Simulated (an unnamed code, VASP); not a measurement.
**GaN: VASP beside the unnamed code**

The input INCAR:

```
SYSTEM = GaN
ALGO = Normal
EDIFF = 1E-6
EDIFFG = -0.005
ENCUT = 600
GGA = PE
IBRION = 2
ISIF = 3
ISMEAR = 0
LASPH = .True.
LCHARG = .False.
LREAL = .False.
LWAVE = .False.
NELM = 60
NSW = 100
PREC = Accurate
SIGMA = 0.02
```

KPOINTS

```
k-points
0
Gamma
  12 12 6
  0 0 0
```

The input POSCAR:

```
GaN
1.0
    3.1889304035      0.0000000000      0.0000000000
   -1.5944652018      2.7616947404      0.0000000000
    0.0000000000      0.0000000000      5.1923572500
Ga N
2 2
Direct
    0.6666666700      0.3333333300      0.4990837100
    0.3333333300      0.6666666700      0.9990837100
    0.6666666700      0.3333333300      0.8759162900
    0.3333333300      0.6666666700      0.3759162900
```

Input for the unnamed code:

```yaml
crystal:
  lattice:
    - [3.1889304035, 0.0, 0.0]
    - [-1.5944652018, 2.7616947404, 0.0]
    - [0.0, 0.0, 5.19235725]
  atoms:
    - { symbol: Ga, position: [0.66666667, 0.33333333, 0.49908371] }
    - { symbol: Ga, position: [0.33333333, 0.66666667, 0.99908371] }
    - { symbol: "N", position: [0.66666667, 0.33333333, 0.87591629] }
    - { symbol: "N", position: [0.33333333, 0.66666667, 0.37591629] }
basis:
  ecutwfc: 420
kpoints:
  mp_grid: { grid: [12, 12, 6] }
hamiltonian:
  xc: pbe
scf:
  occupations: { method: gaussian, width: 0.02 }
output:
  forces: true
  stress: true
  eigenvalues: true
relax:
  adjacent_minimum: "off"
  f_tol: 0.005
  max_steps: 80
  cell: { stress_tol: 0.05 }
```

Alike in both runs: task relaxation of cell and atoms; functional PBE; k mesh 12 × 12 × 6; occupations gaussian, width 0.02 eV; no spin polarisation.

```csv
,VASP,unnamed code
version,VASP 6.6.1,unnamed code
potentials or method,"VASP PAW PBE potentials, release 64 (Ga_d, N)","scalar-relativistic, plane waves, PAW"
plane-wave cutoff (eV),600,420
valence electrons in the cell,36,36
```

|  | VASP | unnamed code | unnamed code less VASP |
| --- | --- | --- | --- |
| gap on the k mesh at the Fermi level, each at its own relaxed structure (eV) | 1.72 | 1.71 | -0.010 |
| relaxed volume (Å³/atom) | 11.75 | 11.76 | +0.006 |
| relaxed length of the cell vector where the two differ most in proportion (Å) | 5.242 | 5.243 | +0.0016 |

How long it took:

|  | VASP | unnamed code |
| --- | --- | --- |
| wall time | not given | 17 s |
| run on | 1 core | 4 threads |
| processor | Intel Xeon 8259CL | Arm Neoverse V1 |
| launch command | `mpirun -np 1 vasp_std > vasp.out` | `dft run input.yaml --threads 4 --pin off --max-ram 8192MiB --backend cpu --events-out ev --progress --plain --runs-dir out` |

Each run was timed once on a shared host, so it is rough. The unnamed code's time covers its whole relaxation, of 7 steps. The unnamed code was a development build.
